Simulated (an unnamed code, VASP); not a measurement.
**One calculation of YAl7N8, two programs**

The input POSCAR:

```
YAl7N8
1.0
    3.1884122751     -0.0222375903      5.0904879119
    3.1884122751      0.0222375903     -5.0904879119
   -3.1884122751      5.5579975919     -0.0242276153
Y Al N
1 7 8
Direct
    0.1506935898      0.1866467732      0.3373403570
    0.1511463596      0.1877981768      0.8345698568
    0.6465239661      0.6840299428      0.3305539029
    0.6467716860      0.6834235032      0.8345698568
    0.0662358321      0.5996005534      0.1637099238
    0.5641093645      0.0974740858      0.1637099238
    0.0639273906      0.6053863543      0.6693137509
    0.5690867209      0.0984104855      0.6674972125
    0.3851594813      0.9490625943      0.3342220696
    0.8761663420      0.4562297161      0.3323960521
    0.3753335312      0.9607859952      0.8323308545
    0.8715448653      0.4569973293      0.8323308545
    0.2947277034      0.3809768711      0.1592486735
    0.2936845033      0.3879954288      0.6816799381
    0.7782717964      0.8645209641      0.1592486735
    0.7946168676      0.8726612261      0.6672780997
```

INCAR.step1

```
SYSTEM = YAl7N8
ALGO = Normal
EDIFF = 1E-4
ENCUT = 520
GGA = PE
ISMEAR = 0
LASPH = .TRUE.
LCHARG = .FALSE.
LREAL = Auto
LWAVE = .TRUE.
NBANDS = 50
NELM = 100
PREC = Accurate
SIGMA = 0.01
```

File INCAR.step2:

```
SYSTEM = YAl7N8
ALGO = Normal
EDIFF = 1E-6
ENCUT = 520
ISIF = 2
ISMEAR = 0
ISTART = 1
LASPH = .TRUE.
LCHARG = .FALSE.
LMIXTAU = .TRUE.
LREAL = Auto
LWAVE = .FALSE.
METAGGA = R2SCAN
NBANDS = 50
NELM = 100
PREC = Accurate
SIGMA = 0.01
```

Contents of KPOINTS:

```
k-points
0
G
  6 6 6
  0 0 0
```

Input for the unnamed code:

```yaml
crystal:
  lattice:
    - [3.1884122751, -0.0222375903, 5.0904879119]
    - [3.1884122751, 0.0222375903, -5.0904879119]
    - [-3.1884122751, 5.5579975919, -0.0242276153]
  atoms:
    - { symbol: "Y", position: [0.1506935898, 0.1866467732, 0.337340357] }
    - { symbol: Al, position: [0.1511463596, 0.1877981768, 0.8345698568] }
    - { symbol: Al, position: [0.6465239661, 0.6840299428, 0.3305539029] }
    - { symbol: Al, position: [0.646771686, 0.6834235032, 0.8345698568] }
    - { symbol: Al, position: [0.0662358321, 0.5996005534, 0.1637099238] }
    - { symbol: Al, position: [0.5641093645, 0.0974740858, 0.1637099238] }
    - { symbol: Al, position: [0.0639273906, 0.6053863543, 0.6693137509] }
    - { symbol: Al, position: [0.5690867209, 0.0984104855, 0.6674972125] }
    - { symbol: "N", position: [0.3851594813, 0.9490625943, 0.3342220696] }
    - { symbol: "N", position: [0.876166342, 0.4562297161, 0.3323960521] }
    - { symbol: "N", position: [0.3753335312, 0.9607859952, 0.8323308545] }
    - { symbol: "N", position: [0.8715448653, 0.4569973293, 0.8323308545] }
    - { symbol: "N", position: [0.2947277034, 0.3809768711, 0.1592486735] }
    - { symbol: "N", position: [0.2936845033, 0.3879954288, 0.6816799381] }
    - { symbol: "N", position: [0.7782717964, 0.8645209641, 0.1592486735] }
    - { symbol: "N", position: [0.7946168676, 0.8726612261, 0.6672780997] }
basis:
  ecutwfc: 500
  xc_grid: 2
kpoints:
  mp_grid: { grid: [6, 6, 6] }
hamiltonian:
  xc: r2scan
  pseudopotentials: { kind: paw, paw: { folder: soft_1 } }
scf:
  occupations: { method: fixed }
output:
  forces: true
  stress: true
  eigenvalues: true
  polarization: {}
```

Change from the starting cell: polar distortion scaled by 0.40.

Alike in both runs: task single point; functional r2SCAN; k mesh 6 × 6 × 6; no spin polarisation.

|  | VASP | unnamed code |
| --- | --- | --- |
| version | VASP 6.6.1 | unnamed code |
| potentials or method | VASP PAW PBE potentials, release 64 (Y_sv, Al, N) | scalar-relativistic, plane waves, PAW |
| plane-wave cutoff (eV) | 520 | 500 |
| occupations | gaussian, width 0.01 eV | fixed |
| valence electrons in the cell | 72 | 72 |

```tsv
	VASP	unnamed code	unnamed code less VASP
gap on the k mesh at the Fermi level (eV)	3.09	3.07	-0.023
least direct gap on the mesh (eV)	3.09	3.07	-0.023
pressure (GPa)	7.3	7.5	+0.23
traceless stress, the component that is largest in VASP (GPa)	-18.42	-18.23	+0.189
rms of the force components (eV/Å)	1.524	1.512	-0.0113
```

VASP's potentials were made for PBE, not for r2SCAN. Atom by atom the forces differ by 0.013 eV/Å (rms over components).

How long it took:

- unnamed code: 32 s of wall time on 8 threads of an AMD EPYC 7R43 (Zen 3), started by `dft run input.yaml --threads 8 --pin off --max-ram 24576MiB --backend cpu --events-out ev --progress --plain --runs-dir out`.

Each time is that of a single run on a shared host, so it is rough. A run may also have computed things that aren't shown. The unnamed code was a development build. These times show the scale of the cost.
